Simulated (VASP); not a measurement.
Here is a VASP 6.6.1 calculation.

POSCAR

```
Rb
1.0
    4.6218325349      0.0000000000      0.0000000000
    0.0000000000      4.6218325349      0.0000000000
    0.0000000000      0.0000000000      4.6218325349
Rb
1
Direct
    0.0000000000      0.0000000000      0.0000000000
```

File INCAR.step1:

```
PREC     = Accurate       # precision mode
ENCUT    = 440            # plane-wave cutoff, eV
EDIFF    = 1E-5           # SCF threshold, eV
ISMEAR   = -1             # smearing method
SIGMA    = 0.1            # smearing width, eV
LREAL    = False          # projectors in reciprocal space
LASPH    = True           # aspherical terms in the spheres
NELM     = 120            # most SCF steps
ALGO     = Normal         # electronic algorithm
ISIF     = 2              # what is computed and relaxed
LWAVE    = True           # write WAVECAR
LCHARG   = False          # write CHGCAR
NBANDS   = 10             # bands
GGA      = PE             # functional
GGA_COMPAT= False
```

File INCAR.step2:

```
PREC     = Accurate       # precision mode
ENCUT    = 440            # plane-wave cutoff, eV
EDIFF    = 1E-6           # SCF threshold, eV
ISMEAR   = -1             # smearing method
SIGMA    = 0.1            # smearing width, eV
LREAL    = False          # projectors in reciprocal space
LASPH    = True           # aspherical terms in the spheres
NELM     = 120            # most SCF steps
ALGO     = Normal         # electronic algorithm
ISIF     = 2              # what is computed and relaxed
LWAVE    = False          # write WAVECAR
LCHARG   = False          # write CHGCAR
METAGGA  = R2SCAN         # meta-GGA
LHFCALC  = True           # exact exchange
AEXX     = 0.25           # exact-exchange fraction
LMIXTAU  = True         
PRECFOCK = Normal       
NBANDS   = 10             # bands
ISTART   = 1            
GGA_COMPAT= False
```

The input KPOINTS:

```
Automatic mesh
0
Gamma
  4 4 4
```

Potentials or basis: VASP PAW PBE potentials, release 64 (Rb_sv).

Launch:

```console
$ cat potpaw_PBE.64/Rb_sv/POTCAR > POTCAR
$ cp INCAR.step1 INCAR
$ mpirun -np 1 vasp_std > vasp.out
$ cp INCAR.step2 INCAR
$ mpirun -np 1 vasp_std > vasp.out
```

Task: What does it give for the band gap on the k mesh?

Result: Zero (an odd number of electrons rules out a gap without spin polarisation).

Task: Predict the pressure.

Result: 0.0 GPa.

Caveat: the PAW data sets were made with another functional, which shifts forces and pressure a little.

Timing: the r2SCAN0 single point behind this took 3.3 min of wall time on one MPI rank of Intel Xeon (Emerald Rapids). The host was shared with other jobs.
